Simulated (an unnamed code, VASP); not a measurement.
**One calculation of ZnSe, two programs**

```
Zn Se
1.0
     4.04220    0.00000    0.00000
     0.00000    4.04220    0.00000
     0.00000    0.00000    4.94080
Zn Se
2 2
Direct
  0.00000 0.00000 0.00000
  0.50000 0.50000 0.00000
  0.00000 0.50000 0.27970
  0.50000 0.00000 0.72030
```

Alike in both runs: task single point; functional LDA; k mesh 8 × 8 × 6; occupations gaussian, width 0.05 eV; no spin polarisation.

|  | VASP | unnamed code |
| --- | --- | --- |
| version | VASP 6.6.1 | unnamed code |
| potentials or method | VASP PAW LDA potentials, release 64 (Zn, Se), cutoff 520 eV | scalar-relativistic, plane waves, PAW |
| valence electrons in the cell | 36 | 56 |

|  | VASP | unnamed code | unnamed code less VASP |
| --- | --- | --- | --- |
| gap on the k mesh at the Fermi level (eV) | 1.15 | 1.15 | -0.003 |
| least direct gap on the mesh (eV) | 1.15 | 1.15 | -0.003 |
| pressure (GPa) | 2.6 | 2.1 | -0.50 |
| traceless stress, the component that is largest in VASP (GPa) | 1.23 | 1.28 | +0.054 |
| rms of the force components (eV/Å) | 0.251 | 0.223 | -0.0283 |

LDA's correlation is that of Perdew and Zunger in VASP and of Perdew and Wang (1992) in the unnamed code. Atom by atom the forces differ by 0.028 eV/Å (rms over components). VASP's potentials hold 36 valence electrons a cell and the unnamed code's 56, so a difference there can come from the potentials and not from the codes.

How long it took:

|  | VASP | unnamed code |
| --- | --- | --- |
| wall time | not given | 37 s |
| run on | 1 core | 1 thread |
| processor | Intel Xeon Platinum 8124M (Skylake/Cascade Lake) | Arm Neoverse N1 |
| launch command | `mpirun -np 1 vasp_std > vasp.out` | `dft run input.yaml --threads 1 --pin off --max-ram 2048MiB --backend cpu --events-out ev --progress --plain --runs-dir out` |

Each run was timed once on a shared host, so it is rough. A run may also have computed things that aren't shown. The unnamed code was a development build.
